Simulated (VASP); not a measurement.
# Cd3SO2 (Cmmm) in VASP: single point with PBE

Aim: the single point of Cd3SO2 with PBE.

Program: VASP 6.6.1. These are calculated values, not measurements. Logs are shortened: lines on timing, memory, paths and dates and some standing lists are left out, and cuts for length are marked.

## (1) The cell of the first run

The structure is orthorhombic, space group Cmmm (No. 65). Conventional cell: a = 5.412 Å, b = 8.311 Å, c = 6.452 Å, α = 90.00°, β = 90.00°, γ = 90.00°. Cd (site symmetry 2/m) has 4 O at 2.16 to 2.97 Å and 2 Cd at 2.71 Å within 3.0 Å. Cd (site symmetry mmm) has 2 S at 2.71 Å within 3.6 Å. S (site symmetry mmm) has 2 Cd at 2.71 Å and 4 O at 3.32 Å within 3.6 Å. Within 2.0 Å of O (site symmetry 2mm) lie 1 O at 1.53 Å.

The cell was generated, and may not be a known phase.

## (2) Single point, PBE

Input file INCAR:

```
PREC = Accurate
ENCUT = 600
EDIFF = 1E-6
ISMEAR = 0
SIGMA = 0.15
LREAL = F
LASPH = T
NELM = 120
ALGO = Normal
ISIF = 2
LWAVE = F
LCHARG = T
GGA = PE
LELF = T
LVHAR = T
NBANDS = 36
GGA_COMPAT = F
```

Input file KPOINTS:

```
regular mesh
0
Gamma
  3 3 2
```

Input file POSCAR:

```
Cd3SO2
1.0
    2.7060267400     -4.1553674336      0.0000000000
    2.7060267400      4.1553674336      0.0000000000
    0.0000000000      0.0000000000      6.4517097026
Cd S O
3 1 2
Direct
    0.0000000000      0.5000000000      0.5000000000
    0.5000000000      0.0000000000      0.5000000000
    0.0000000000      0.0000000000      0.0000000000
    0.5000000000      0.5000000000      0.0000000000
    0.6413529233      0.6413529233      0.5000000000
    0.3586470767      0.3586470767      0.5000000000
```

Potentials or basis: VASP PAW PBE potentials, release 64 (Cd, S, O).

Started as:

```
$ cat potpaw_PBE.64/Cd/POTCAR potpaw_PBE.64/S/POTCAR potpaw_PBE.64/O/POTCAR > POTCAR
$ mpirun -np 1 vasp_std > vasp.out
```

OUTCAR:

```text
PREC = Accurate
   ENCUT = 600
   EDIFF = 1E-6
   ISMEAR = 0
   LREAL = F
   LASPH = T
   NELM = 120
   ISIF = 2
   GGA = PE

 ion  position               nearest neighbor table
   1  0.000  0.500  0.500-   5 2.16   6 2.16   2 2.71   2 2.71
   2  0.500  0.000  0.500-   5 2.16   6 2.16   1 2.71   1 2.71
   3  0.000  0.000  0.000-   4 2.71   4 2.71
   4  0.500  0.500  0.000-   3 2.71   3 2.71
   5  0.641  0.641  0.500-   6 1.53   2 2.16   1 2.16
   6  0.359  0.359  0.500-   5 1.53   2 2.16   1 2.16

  LATTYP: Found a base centered orthorhombic cell.
 ALAT       =     5.4120534800
 B/A-ratio  =     1.5355973288
 C/A-ratio  =     1.1921001384

  Lattice vectors:

 A1 = (   2.7060267400,  -4.1553674336,   0.0000000000)
 A2 = (   2.7060267400,   4.1553674336,   0.0000000000)
 A3 = (   0.0000000000,   0.0000000000,   6.4517097026)

Analysis of symmetry for initial positions (statically):
=====================================================================
 Subroutine PRICEL returns:
 Original cell was already a primitive cell.

 Routine SETGRP: Setting up the symmetry group for a
 base centered orthorhombic supercell.

 Subroutine GETGRP returns: Found  8 space group operations
 (whereof  8 operations were pure point group operations)
 out of a pool of  8 trial point group operations.

The static configuration has the point symmetry D_2h.

Analysis of symmetry for dynamics (positions and initial velocities):
=====================================================================
 Subroutine PRICEL returns:
 Original cell was already a primitive cell.

 Routine SETGRP: Setting up the symmetry group for a
 base centered orthorhombic supercell.

 Subroutine GETGRP returns: Found  8 space group operations
 (whereof  8 operations were pure point group operations)
 out of a pool of  8 trial point group operations.

The dynamic configuration has the point symmetry D_2h.

 Subroutine INISYM returns: Found  8 space group operations
 (whereof  8 operations are pure point group operations),
 and found     1 'primitive' translations

----------------------------------------------------------------------------------------

                                     Primitive cell

  volume of cell :     145.0930

  direct lattice vectors                    reciprocal lattice vectors
     2.706026740 -4.155367434  0.000000000     0.184772749 -0.120326303  0.000000000
     2.706026740  4.155367434  0.000000000     0.184772749  0.120326303  0.000000000
     0.000000000  0.000000000  6.451709703     0.000000000  0.000000000  0.154997674

  length of vectors
     4.958796147  4.958796147  6.451709703     0.220498045  0.220498045  0.154997674

  position of ions in fractional coordinates (direct lattice)
     0.000000000  0.500000000  0.500000000
     0.500000000  0.000000000  0.500000000
     0.000000000  0.000000000  0.000000000
     0.500000000  0.500000000  0.000000000
     0.641352923  0.641352923  0.500000000
     0.358647077  0.358647077  0.500000000

  ion indices of the primitive-cell ions
   primitive index   ion index
                 1           1
                 2           2
                 3           3
                 4           4
                 5           5
                 6           6

----------------------------------------------------------------------------------------

 KPOINTS: regular mesh

Automatic generation of k-mesh.
 Grid dimensions read from file:
 generate k-points for:    3    3    2

 Generating k-lattice:

  Cartesian coordinates                     Fractional coordinates (reciprocal lattice)
     0.061590916 -0.040108768  0.000000000     0.333333333  0.000000000  0.000000000
     0.061590916  0.040108768  0.000000000     0.000000000  0.333333333  0.000000000
     0.000000000  0.000000000  0.077498837     0.000000000  0.000000000  0.500000000

  Length of vectors
     0.073499348  0.073499348  0.077498837

  Shift w.r.t. Gamma in fractional coordinates (k-lattice)
     0.000000000  0.000000000  0.000000000

 Subroutine IBZKPT returns following result:
 ===========================================

 Found      8 irreducible k-points:

 Following reciprocal coordinates:
            Coordinates               Weight
  0.000000  0.000000  0.000000      1.000000
  0.333333  0.000000  0.000000      4.000000
  0.333333  0.333333  0.000000      2.000000
 -0.333333  0.333333  0.000000      2.000000
  0.000000  0.000000  0.500000      1.000000
  0.333333  0.000000  0.500000      4.000000
  0.333333  0.333333  0.500000      2.000000
 -0.333333  0.333333  0.500000      2.000000
   k-points           NKPTS =      8   k-points in BZ     NKDIM =      8   number of bands    NBANDS=     36
   number of dos      NEDOS =    301   number of ions     NIONS =      6
   total plane-waves  NPLWV =  86400
   dimension x,y,z NGX =    40 NGY =   40 NGZ =   54
   dimension x,y,z NGXF=    80 NGYF=   80 NGZF=  108
   ions per type =               3   1   2
   NGX,Y,Z   is equivalent  to a cutoff of  13.41, 13.41, 13.91 a.u.
   NGXF,Y,Z  is equivalent  to a cutoff of  26.82, 26.82, 27.83 a.u.
 SYSTEM =  unknown system
   PREC   = accura    normal or accurate (medium, high low for compatibility)
   ISTART =      0    job   : 0-new  1-cont  2-samecut
   ICHARG =      2    charge: 1-file 2-atom 10-const
   ISPIN  =      1    spin polarized calculation?
   LNONCOLLINEAR =      F non collinear calculations
   LSORBIT =      F    spin-orbit coupling
   LASPH  =      T    aspherical Exc in radial PAW
   ENCUT  =  600.0 eV  44.10 Ry    6.64 a.u.   9.90  9.90 12.89*2*pi/ulx,y,z
   NELM   =    120;   NELMIN=  2; NELMDL= -5     # of ELM steps
   EDIFF  = 0.1E-05   stopping-criterion for ELM
   LREAL  =      F    real-space projection
   EDIFFG = 0.1E-04   stopping-criterion for IOM
   NSW    =      0    number of steps for IOM
   IBRION =     -1    ionic relax: 0-MD 1-quasi-New 2-CG
   NFREE  =      0    steps in history (QN), initial steepest desc. (CG)
   ISIF   =      2    stress and relaxation
   ISYM   =      2    0-nonsym 1-usesym 2-fastsym
   POTIM  = 0.5000    time-step for ionic-motion
   TEBEG  =    0.0;   TEEND  =   0.0 temperature during run
   PSTRESS=    0.0 pullay stress
   NELECT =      54.0000    total number of electrons
   NUPDOWN=      -1.0000    fix difference up-down
   EMIN   =  10.00;   EMAX   =-10.00  energy-range for DOS
   EFERMI =   0.00;   METHOD = LEGACY
   ISMEAR =     0;   SIGMA  =   0.15  broadening in eV -4-tet -1-fermi 0-gaus
   EFERMI_NEDOS =   21; number of points for ismear=-14 and -15
   IALGO  =     38    algorithm
   IMIX   =      4    mixing-type and parameters
     AMIX     =   0.40;   BMIX     =  1.00
     AMIX_MAG =   1.60;   BMIX_MAG =  1.00
  volume/ion in A,a.u.               =      24.18       163.19
  Fermi-wavevector in a.u.,A,eV,Ry     =   1.177581  2.225305 18.867145  1.386696
  Thomas-Fermi vector in A             =   2.313925
   LORBIT       =      0    0 simple, 1 ext, 2 COOP (PROOUT), +10 PAW based schemes
   GGA     = PE    functional components
   LHFCALC =     F    Hartree Fock is set to
   AEXX    =    0.0000 exact exchange contribution
   IVDW    =     0    specifies the selected vdW correction
   LEPSILON=     F    determine dielectric tensor
   LRPA    =     F    only Hartree local field effects (RPA)
 non-spin polarized calculation
 Gauss-broadening in eV      SIGMA  =   0.15
  energy-cutoff  :      600.00
  volume of cell :      145.09
 maximum number of plane-waves:      4860
   NGX = 19   NGY = 19   NGZ = 25

 number of electron      53.9999989 magnetization

 Free energy of the ion-electron system (eV)
  ---------------------------------------------------
  ext. energy  EPLUGINS =         0.00000000
  ---------------------------------------------------
  free energy    TOTEN  =       -15.03558715 eV

  energy without entropy =      -15.00663003  energy(sigma->0) =      -15.02110859

 E-fermi :   0.3369     XC(G=0):  -8.7686

 val. band max:        0.2776592628   @ k =   0.3333   0.3333   0.0000
 cond. band min:       0.4356200651   @ k =   0.0000   0.0000   0.0000
 fundamental gap:      0.1579608023
 Fermi energy:         0.3369161957

 k-point     1 :       0.0000    0.0000    0.0000
  band No.  band energies     occupation
      1     -21.1303      2.00000
      2     -15.5531      2.00000
      3     -10.6633      2.00000
      4      -9.5577      2.00000
      5      -8.7952      2.00000
      6      -8.6741      2.00000
[... 28 lines left out ...]
     35       7.2101      0.00000
     36       7.5081      0.00000

 k-point     2 :       0.3333    0.0000    0.0000
  band No.  band energies     occupation
      1     -21.0687      2.00000
      2     -15.7355      2.00000
      3     -10.4408      2.00000
      4      -9.0477      2.00000
      5      -8.6730      2.00000
      6      -8.4549      2.00000
[... 28 lines left out ...]
     35       6.8859      0.00000
     36       7.6004      0.00000

 k-point     3 :       0.3333    0.3333    0.0000
  band No.  band energies     occupation
      1     -21.0110      2.00000
      2     -15.8717      2.00000
      3     -10.4144      2.00000
      4      -9.3361      2.00000
      5      -8.9408      2.00000
      6      -8.4737      2.00000
[... 28 lines left out ...]
     35       7.2753      0.00000
     36       7.6142      0.00000

 k-point     4 :      -0.3333    0.3333    0.0000
  band No.  band energies     occupation
      1     -21.0159      2.00000
      2     -15.8493      2.00000
      3     -10.6164      2.00000
      4      -9.4761      2.00000
      5      -9.2784      2.00000
      6      -8.6919      2.00000
[... 28 lines left out ...]
     35       6.4928      0.00000
     36       6.9207      0.00000

 k-point     5 :       0.0000    0.0000    0.5000
  band No.  band energies     occupation
      1     -21.1300      2.00000
      2     -15.5531      2.00000
      3     -10.6788      2.00000
      4      -9.5575      2.00000
      5      -8.7915      2.00000
      6      -8.6719      2.00000
[... 28 lines left out ...]
     35       6.0962      0.00000
     36       8.1268      0.00000

 k-point     6 :       0.3333    0.0000    0.5000
  band No.  band energies     occupation
      1     -21.0684      2.00000
      2     -15.7351      2.00000
      3     -10.4630      2.00000
      4      -9.0479      2.00000
      5      -8.6715      2.00000
      6      -8.4520      2.00000
[... 28 lines left out ...]
     35       7.2044      0.00000
     36       8.1648      0.00000

 k-point     7 :       0.3333    0.3333    0.5000
  band No.  band energies     occupation
      1     -21.0107      2.00000
      2     -15.8714      2.00000
      3     -10.4428      2.00000
      4      -9.3360      2.00000
      5      -8.9407      2.00000
      6      -8.4666      2.00000
[... 28 lines left out ...]
     35       6.8781      0.00000
     36       8.7859      0.00000

 k-point     8 :      -0.3333    0.3333    0.5000
  band No.  band energies     occupation
      1     -21.0156      2.00000
      2     -15.8493      2.00000
      3     -10.6414      2.00000
      4      -9.4761      2.00000
      5      -9.2784      2.00000
      6      -8.6875      2.00000
[... 28 lines left out ...]
     35       6.7686      0.00000
     36       7.5071      0.00000

------------------------ aborting loop because EDIFF is reached ----------------------------------------

  FORCE on cell =-STRESS in cart. coord.  units (eV):
  Direction    XX          YY          ZZ          XY          YZ          ZX
  --------------------------------------------------------------------------------------
  -------------------------------------------------------------------------------------
  Total        0.2077937      0.8596034      0.1430111      0.0000000      0.0000000      0.0000000
  in kB        2.2945451      9.4921014      1.5791886      0.0000000      0.0000000      0.0000000
  external PRESSURE =       4.4552784 kB  Pullay stress =       0.0000000 kB

 VOLUME and BASIS-vectors are now :
 -----------------------------------------------------------------------------
  energy-cutoff  :      600.00
  volume of cell :      145.09
      direct lattice vectors                 reciprocal lattice vectors
     2.706026740 -4.155367434  0.000000000     0.184772749 -0.120326303  0.000000000
     2.706026740  4.155367434  0.000000000     0.184772749  0.120326303  0.000000000
     0.000000000  0.000000000  6.451709703     0.000000000  0.000000000  0.154997674

 POSITION                                       TOTAL-FORCE (eV/Angst)
 -----------------------------------------------------------------------------------
      1.35301      2.07768      3.22585         0.000000     -0.000000      0.000000
      1.35301     -2.07768      3.22585         0.000000      0.000000      0.000000
      0.00000      0.00000      0.00000         0.000000     -0.000000      0.000000
      2.70603      0.00000      0.00000        -0.000000      0.000000      0.000000
      3.47104      0.00000      3.22585         0.035743     -0.000000      0.000000
      1.94102      0.00000      3.22585        -0.035743     -0.000000      0.000000
 -----------------------------------------------------------------------------------
    total drift:                                0.000000     -0.000000      0.000000

  FREE ENERGIE OF THE ION-ELECTRON SYSTEM (eV)
  ---------------------------------------------------
  free  energy   TOTEN  =       -15.0355871536 eV

  energy  without entropy=      -15.0066300336  energy(sigma->0) =      -15.02110859
```

Run time: 67 s. Hardware: 1 thread of Intel Xeon (Emerald Rapids), shared host; peak memory 0.29 GiB.

Results:

```
Free energy            : -15.0356 eV
Pressure               : 0.4 GPa
Largest force          : 0.036 eV/Å
Band gap on the k mesh : zero (bands 27 and 28 overlap by 0.07 eV)
```

Forces in eV/Å, atoms in the order of the input:
```
Cd   0.000  0.000  0.000
Cd   0.000  0.000  0.000
Cd   0.000  0.000  0.000
S    0.000  0.000  0.000
O    0.036  0.000  0.000
O   -0.036  0.000  0.000
```

Caveat: the k points lie up to 0.49 Å⁻¹ apart; semilocal functionals underestimate gaps, and a narrow one can read as zero.

The gap in the log of VASP goes by the Fermi energy; the results here count the filled bands.